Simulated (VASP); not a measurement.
A run of VASP 6.6.1 is set up as follows.

The input INCAR:

```
PREC = Accurate
ENCUT = 600
EDIFF = 1E-6
ISMEAR = -1
SIGMA = 0.1
LREAL = False
LASPH = True
NELM = 100
ALGO = Normal
ISIF = 3
LWAVE = False
LCHARG = False
IBRION = 2
NSW = 80
EDIFFG = -0.01
```

Contents of KPOINTS:

```
regular mesh
0
Gamma
  6 6 6
```

File POSCAR:

```
LaZn
1.0
    3.7500000000      0.0000000000      0.0000000000
    0.0000000000      3.7500000000      0.0000000000
    0.0000000000      0.0000000000      3.7500000000
La Zn
1 1
Direct
    0.5000000000      0.5000000000      0.5000000000
    0.0000000000      0.0000000000      0.0000000000
```

Potentials or basis: VASP PAW LDA potentials, release 64 (La, Zn).

Launch:

```bash
$ cat potpaw_LDA.64/La/POTCAR potpaw_LDA.64/Zn/POTCAR > POTCAR
$ mpirun -np 1 vasp_std > vasp.out
```

Problem. What does it give for the relaxed volume?

Solution. 24.24 Å³/atom.

Problem. Predict the band gap on the k mesh.

Solution. Zero (an odd number of electrons rules out a gap without spin polarisation).

Final structure:
```
La Zn
1.0
     3.64610    0.00000    0.00000
     0.00000    3.64610    0.00000
     0.00000    0.00000    3.64610
La Zn
1 1
Cartesian
  1.8230 1.8230 1.8230
  0.0000 0.0000 0.0000
```

Caveat: spin-orbit coupling is left out, which moves the levels of the heavy elements. Zero-point motion and thermal expansion aren't in these numbers.

Cost: the LDA cell relaxation behind this (2 atoms in its input) took 46 s on one MPI rank of Intel Xeon 8481C. The host was shared with other jobs.
